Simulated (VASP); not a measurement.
# Ru (P6_3/mmc) in VASP: notebook

Aim: see how the results for Ru move with the level of theory and the settings. Levels: LDA, PBEsol. Tasks: elastic constants.

Everything below comes from runs of VASP 6.6.1. Logs are shortened: lines on timing, memory, paths and dates and some standing lists are left out, and cuts for length are marked.

**1. The cell of the first run**

The structure is hexagonal, space group P6_3/mmc (No. 194). Conventional cell: a = 2.706 Å, b = 2.706 Å, c = 4.282 Å, α = 90.00°, β = 90.00°, γ = 120.00°. Within 3.5 Å of Ru (site symmetry -6m2) lie 12 Ru at 2.65 to 2.71 Å.

**2. Elastic constants, LDA**

The input, INCAR:

```
SYSTEM = Ru
  ALGO = Fast
  EDIFF = 1E-8
  ENCUT = 600
  IBRION = 6
  ISIF = 3
  ISMEAR = -1
  LASPH = .TRUE.
  LCHARG = .FALSE.
  LREAL = .FALSE.
  LWAVE = .FALSE.
  NBANDS = 21
  NELM = 60
  NFREE = 2
  NSW = 1
  POTIM = 0.015
  PREC = Accurate
  SIGMA = 0.05
```

The input, KPOINTS:

```
k-points
0
G
  8 8 5
  0 0 0
```

The input, POSCAR:

```
Ru
1.0
    2.7058000000      0.0000000000      0.0000000000
   -1.3529000000      2.3432915376      0.0000000000
    0.0000000000      0.0000000000      4.2819000000
Ru
2
Direct
    0.6666666667      0.3333333333      0.7500000000
    0.3333333333      0.6666666667      0.2500000000
```

Potentials or basis: VASP PAW LDA potentials, release 64 (Ru_pv).

Launch:

```
$ cat potpaw_LDA.64/Ru_pv/POTCAR > POTCAR
$ mpirun -np 1 vasp_std > vasp.out
```

OUTCAR:

```text
SYSTEM = Ru
   EDIFF = 1E-8
   ENCUT = 600
   IBRION = 6
   ISIF = 3
   ISMEAR = -1
   LASPH = .TRUE.
   LREAL = .FALSE.
   NELM = 60
   NFREE = 2
   NSW = 1
   POTIM = 0.015
   PREC = Accurate

 ion  position               nearest neighbor table
   1  0.667  0.333  0.750-   2 2.65   2 2.65   2 2.65   2 2.65   2 2.65   2 2.65
   2  0.333  0.667  0.250-   1 2.65   1 2.65   1 2.65   1 2.65   1 2.65   1 2.65

  LATTYP: Found a hexagonal cell.
 ALAT       =     2.7058000000
 C/A-ratio  =     1.5824894671

  Lattice vectors:

 A1 = (   2.7058000000,   0.0000000000,   0.0000000000)
 A2 = (  -1.3529000000,   2.3432915376,   0.0000000000)
 A3 = (   0.0000000000,   0.0000000000,   4.2819000000)

Analysis of symmetry for initial positions (statically):
=====================================================================
 Subroutine PRICEL returns:
 Original cell was already a primitive cell.

 Routine SETGRP: Setting up the symmetry group for a
 hexagonal supercell.

 Subroutine GETGRP returns: Found 24 space group operations
 (whereof 12 operations were pure point group operations)
 out of a pool of 24 trial point group operations.

The static configuration has the point symmetry D_3d.
 The point group associated with its full space group is D_6h.

Analysis of symmetry for dynamics (positions and initial velocities):
=====================================================================
 Subroutine PRICEL returns:
 Original cell was already a primitive cell.

 Routine SETGRP: Setting up the symmetry group for a
 hexagonal supercell.

 Subroutine GETGRP returns: Found 24 space group operations
 (whereof 12 operations were pure point group operations)
 out of a pool of 24 trial point group operations.

The dynamic configuration has the point symmetry D_3d.
 The point group associated with its full space group is D_6h.

 Subroutine INISYM returns: Found 24 space group operations
 (whereof 12 operations are pure point group operations),
 and found     1 'primitive' translations

----------------------------------------------------------------------------------------

                                     Primitive cell

  volume of cell :      27.1493

  direct lattice vectors                    reciprocal lattice vectors
     2.705800000  0.000000000  0.000000000     0.369576465  0.213375072  0.000000000
    -1.352900000  2.343291538  0.000000000     0.000000000  0.426750144  0.000000000
     0.000000000  0.000000000  4.281900000     0.000000000  0.000000000  0.233541185

  length of vectors
     2.705800000  2.705800000  4.281900000     0.426750144  0.426750144  0.233541185

  position of ions in fractional coordinates (direct lattice)
     0.666666667  0.333333333  0.750000000
     0.333333333  0.666666667  0.250000000

  ion indices of the primitive-cell ions
   primitive index   ion index
                 1           1
                 2           2

[... 118 lines left out ...]
  ---------------------------------------------------
  free energy    TOTEN  =       -21.40275425 eV

  energy without entropy =      -21.39330915  energy(sigma->0) =      -21.39803170

------------------------ aborting loop because EDIFF is reached ----------------------------------------

  FORCE on cell =-STRESS in cart. coord.  units (eV):
  Direction    XX          YY          ZZ          XY          YZ          ZX
  --------------------------------------------------------------------------------------
  -------------------------------------------------------------------------------------
  Total       -1.9430715     -1.9430715     -2.1923783     -0.0000000     -0.0000000      0.0000000
  in kB     -114.6676249   -114.6676249   -129.3801182     -0.0000000     -0.0000000      0.0000000
  external PRESSURE =    -119.5717894 kB  Pullay stress =       0.0000000 kB
[... 89 lines left out ...]
  FREE ENERGIE OF THE ION-ELECTRON SYSTEM (eV)
  ---------------------------------------------------
  free  energy   TOTEN  =       -21.4203217948 eV

  energy  without entropy=      -21.4108867781  energy(sigma->0) =      -21.41560429

[... ionic steps 4 to 14 ...]

--------------------------------------- Ionic step       15  -------------------------------------------

 number of electron      28.0000001 magnetization

------------------------ aborting loop because EDIFF is reached ----------------------------------------
[... 67 lines left out ...]
--------------------------------------- Ionic step       17  -------------------------------------------

 number of electron      28.0000000 magnetization

 Free energy of the ion-electron system (eV)
  ---------------------------------------------------
  ext. energy  EPLUGINS =         0.00000000
  ---------------------------------------------------
  free energy    TOTEN  =       -21.40133253 eV

  energy without entropy =      -21.39185497  energy(sigma->0) =      -21.39659375

 E-fermi :  12.6782     XC(G=0): -14.3820

 val. band max:       12.4943747610   @ k =   0.3750   0.1250   0.4000
 cond. band min:      12.6795499751   @ k =   0.0000   0.0000   0.2000
 fundamental gap:      0.1851752141
 Fermi energy:        12.6782326907

 k-point     1 :       0.0000    0.0000    0.0000
  band No.  band energies     occupation
      1     -30.7724      2.00000
      2     -29.8141      2.00000
      3     -29.8141      2.00000
      4     -29.6407      2.00000
      5     -29.6407      2.00000
      6     -29.6083      2.00000
[... 565 lines left out ...]
     20      22.6724      0.00000
     21      24.6232      0.00000

 [... further k-points ...]

------------------------ aborting loop because EDIFF is reached ----------------------------------------

  FORCE on cell =-STRESS in cart. coord.  units (eV):
  Direction    XX          YY          ZZ          XY          YZ          ZX
  --------------------------------------------------------------------------------------
  -------------------------------------------------------------------------------------
  Total       -1.9376848     -1.9376848     -2.1771929      0.0000000      0.0000000     -0.0000000
  in kB     -114.3497391   -114.3497391   -128.4839717      0.0000000      0.0000000     -0.0000000
  external PRESSURE =    -119.0611500 kB  Pullay stress =       0.0000000 kB
[... 17 lines left out ...]
  FREE ENERGIE OF THE ION-ELECTRON SYSTEM (eV)
  ---------------------------------------------------
  free  energy   TOTEN  =       -21.4013325268 eV

  energy  without entropy=      -21.3918549680  energy(sigma->0) =      -21.39659375

 INTERNAL STRAIN TENSORS FROM STRAINED CELLS
 ============================================

 INTERNAL STRAIN TENSOR FOR ION    1 for displacements in x,y,z  (eV/Angst):
          X           Y           Z          XY          YZ          ZX
  --------------------------------------------------------------------------------
  x    -0.00000    -0.00000    -0.00000     2.77999    -0.00000    -0.00000
  y     2.74637    -2.79633    -0.00000    -0.00006    -0.00006    -0.00008
  z     0.00000     0.00000     0.00000     0.00000     0.01188     0.00000

 INTERNAL STRAIN TENSORS FROM DISPLACED ATOMS
 ============================================

 INTERNAL STRAIN TENSOR FOR ION    1 for displacements in x,y,z  (eV/Angst):
          X           Y           Z          XY          YZ          ZX
  --------------------------------------------------------------------------------
  x     0.00000     0.00000     0.00000     2.80200     0.00000     0.00000
  y     2.80200    -2.80200     0.00000     0.00000     0.00000     0.00000
  z     0.00000    -0.00000     0.00000     0.00000     0.00000    -0.00000

 INTERNAL STRAIN TENSOR FOR ION    2 for displacements in x,y,z  (eV/Angst):
          X           Y           Z          XY          YZ          ZX
  --------------------------------------------------------------------------------
  x     0.00000     0.00000     0.00000    -2.80200     0.00000     0.00000
  y    -2.80200     2.80200    -0.00000     0.00000     0.00000     0.00000
  z    -0.00000     0.00000     0.00000     0.00000     0.00000     0.00000

 Eigenvectors and eigenvalues of the dynamical matrix
 ----------------------------------------------------

   1 f  =    7.815992 THz    49.109324 2PiTHz  260.713418 cm-1    32.324330 meV
             X         Y         Z           dx          dy          dz
      1.352900  0.781097  3.211425     0.000000    0.000000    0.707107
     -0.000000  1.562194  1.070475    -0.000000    0.000000   -0.707107
[... 11 lines left out ...]
   4 f  =    0.000000 THz     0.000001 2PiTHz    0.000003 cm-1     0.000000 meV
             X         Y         Z           dx          dy          dz
      1.352900  0.781097  3.211425     0.078495    0.385380    0.587640
     -0.000000  1.562194  1.070475     0.078495    0.385380    0.587640

   5 f/i=    0.000000 THz     0.000000 2PiTHz    0.000001 cm-1     0.000000 meV
             X         Y         Z           dx          dy          dz
      1.352900  0.781097  3.211425    -0.694493   -0.047763    0.124091
     -0.000000  1.562194  1.070475    -0.694493   -0.047763    0.124091

   6 f/i=    0.000000 THz     0.000001 2PiTHz    0.000004 cm-1     0.000001 meV
             X         Y         Z           dx          dy          dz
      1.352900  0.781097  3.211425     0.107324   -0.590933    0.373203
     -0.000000  1.562194  1.070475     0.107324   -0.590933    0.373203

--------------------------------------------------------------------------------------------------------

 ELASTIC MODULI CONTR FROM IONIC RELAXATION (kBar)
 Direction    XX          YY          ZZ          XY          YZ          ZX
 --------------------------------------------------------------------------------
 XX         -57.5242     57.5242     -0.0000      0.0000      0.0000     -0.0000
 YY          57.5242    -57.5242      0.0000     -0.0000      0.0000      0.0000
 ZZ          -0.0000      0.0000     -0.0000      0.0000      0.0000     -0.0000
 XY           0.0000     -0.0000      0.0000    -57.5242      0.0000     -0.0000
 YZ           0.0000      0.0000      0.0000      0.0000      0.0000      0.0000
 ZX          -0.0000      0.0000     -0.0000     -0.0000      0.0000     -0.0000
 --------------------------------------------------------------------------------

 TOTAL ELASTIC MODULI (kBar)
 Direction    XX          YY          ZZ          XY          YZ          ZX
 --------------------------------------------------------------------------------
 XX        5850.2676   1899.4863   1732.3778      0.0000     -0.0000      0.0000
 YY        1899.4863   5850.2676   1732.3778     -0.0000      0.0000      0.0000
 ZZ        1732.3778   1732.3778   6613.7802     -0.0000      0.0000     -0.0000
 XY           0.0000     -0.0000     -0.0000   1975.3906     -0.0000     -0.0000
 YZ          -0.0000      0.0000      0.0000     -0.0000   1991.5373      0.0000
 ZX          -0.0000      0.0000     -0.0000     -0.0000      0.0000   1991.5373
 --------------------------------------------------------------------------------
```

It took 5.3 min on 1 thread of Intel Xeon Platinum 8488C (Sapphire Rapids), shared host; peak memory 0.24 GiB.

What came out:

* Voigt bulk modulus: 311 GPa
* Highest phonon frequency at Γ: 261 cm⁻¹

Phonon frequencies in cm⁻¹ (negative: imaginary):
| q point | frequencies |
| --- | --- |
| (0.000, 0.000, 0.000) | 0 0 0 208 208 261 |

Elastic tensor in Voigt notation (GPa, in the Cartesian axes of the cell as first typed):
```
574 178 161   0   0   0
178 574 161   0   0   0
161 161 648   0   0   0
  0   0   0 199   0   0
  0   0   0   0 199   0
  0   0   0   0   0 198
```

Clamped-ion elastic tensor (GPa):
```
579 173 161   0   0   0
173 579 161   0   0   0
161 161 648   0   0   0
  0   0   0 199   0   0
  0   0   0   0 199   0
  0   0   0   0   0 203
```

Note on the elastic constants: the pressures along x, y and z are −11.5, −11.5 and −12.9 GPa, from the first "in kB" line of OUTCAR. VASP's IBRION = 6 tables leave the pressure out of the nine constants of the upper-left block (C11, C12, …, C33). This is a convention, and it matters only for a stressed cell: the moduli and the test of stability need the slopes of stress against strain, which include it. So each of those nine had the mean of the pressures along its two axes added, and the others, such as C44, are unchanged. For a stress that isn't hydrostatic this is approximate, and the constants may still be off by about 1.5 GPa. That makes C11 574 GPa in place of 585, and the Voigt bulk modulus 311 GPa in place of 323. The table in the OUTCAR excerpt is as VASP printed it.

Caveat: the cell is under stress, which shifts elastic constants.

[end of part 1 of 2]
